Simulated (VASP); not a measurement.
A run of VASP 6.6.1 is set up as follows.

File INCAR:

```
PREC     = Accurate       # precision mode
ENCUT    = 640            # plane-wave cutoff, eV
EDIFF    = 1E-6           # SCF threshold, eV
ISMEAR   = 0              # smearing method
SIGMA    = 0.1            # smearing width, eV
LREAL    = False          # projectors in reciprocal space
LASPH    = True           # aspherical terms in the spheres
NELM     = 300            # most SCF steps
ALGO     = Normal         # electronic algorithm
ISIF     = 2              # what is computed and relaxed
LWAVE    = False          # write WAVECAR
LCHARG   = True           # write CHGCAR
LDIPOL   = True         
IDIPOL   = 3            
DIPOL    = 0.5 0.5 0.500
GGA      = PS             # functional
LVHAR    = True         
LVACPOTAV= True         
NBANDS   = 40             # bands
GGA_COMPAT= False        
NELMDL   = -8           
AMIX     = 0.1          
BMIX     = 1E-4         
AMIX_MAG = 0.4          
BMIX_MAG = 1E-4         
KPAR     = 4
```

Contents of KPOINTS:

```
regular mesh
0
Gamma
  12 12 1
```

POSCAR

```
HfN
1.0
    3.1830776061      0.0000000000      0.0000000000
   -1.5915388030      2.7566260691      0.0000000000
    0.0000000000      0.0000000000     24.0964019376
Hf N
4 4
Direct
    0.3333333333      0.6666666667      0.3131334156
    0.0000000000      0.0000000000      0.4179694069
    0.6666666667      0.3333333333      0.5281280505
    0.3333333333      0.6666666667      0.6453713392
    0.6666666667      0.3333333333      0.3658142508
    0.3333333333      0.6666666667      0.4739234407
    0.0000000000      0.0000000000      0.5775490237
    0.6666666667      0.3333333333      0.6781110727
```

Potentials or basis: VASP PAW PBE potentials, release 64 (Hf_pv, N).

The run is started by

```sh
$ cat potpaw_PBE.64/Hf_pv/POTCAR potpaw_PBE.64/N/POTCAR > POTCAR
$ mpirun -np 4 vasp_std > vasp.out
```

Estimate the band gap on the k mesh.

zero (bands 30 and 31 overlap by 0.20 eV).

Estimate the largest force.

0.100 eV/Å.

Forces on the atoms (eV/Å):
```
Hf   0.000  0.000  0.100
Hf   0.000  0.000 -0.018
Hf   0.000  0.000  0.014
Hf   0.000  0.000  0.006
N    0.000  0.000  0.019
N    0.000  0.000  0.004
N    0.000  0.000 -0.053
N    0.000  0.000 -0.073
```

Caveat: the PAW data sets were made with another functional, which shifts forces and pressure a little; spin-orbit coupling is left out, which moves the levels of the heavy elements.

Cost: the PBEsol single point behind this (8 atoms in its input) needed 12 min of wall time on 4 MPI ranks of Intel Xeon Platinum 8375C (Ice Lake). The host was shared, so the time is rough.
